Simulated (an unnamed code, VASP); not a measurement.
**ZnSe: VASP beside the unnamed code**

```
CELL_PARAMETERS angstrom
0.00000 2.90777 2.90777
2.90777 0.00000 2.90777
2.90777 2.90777 0.00000
ATOMIC_POSITIONS crystal
Zn 0.00000 0.00000 0.00000
Se 0.25000 0.25000 0.25000
```

Alike in both runs: task single point; functional HSE06; k mesh 4 × 4 × 4; occupations fermi-dirac, width 0.05 eV; no spin polarisation.

|  | VASP | unnamed code |
| --- | --- | --- |
| version | VASP 6.6.1 | unnamed-code development build |
| potentials or method | VASP PAW PBE potentials, release 64 (Zn, Se), cutoff 520 eV | plane waves, PAW datasets (generated soft set 1) |
| valence electrons in the cell | 18 | 28 |

```csv
,VASP,unnamed code,unnamed code less VASP
gap on the k mesh at the Fermi level (eV),2.08,2.09,+0.010
```

With one functional, cell and mesh, what is left measures potentials, basis and numerics. VASP's potentials hold 18 valence electrons a cell and the unnamed code's 28, so a difference there can come from the potentials and not from the codes.

The k mesh is coarse, so the values compare programs but aren't converged.

The command was `mpirun -np 1 vasp_std > vasp.out`.
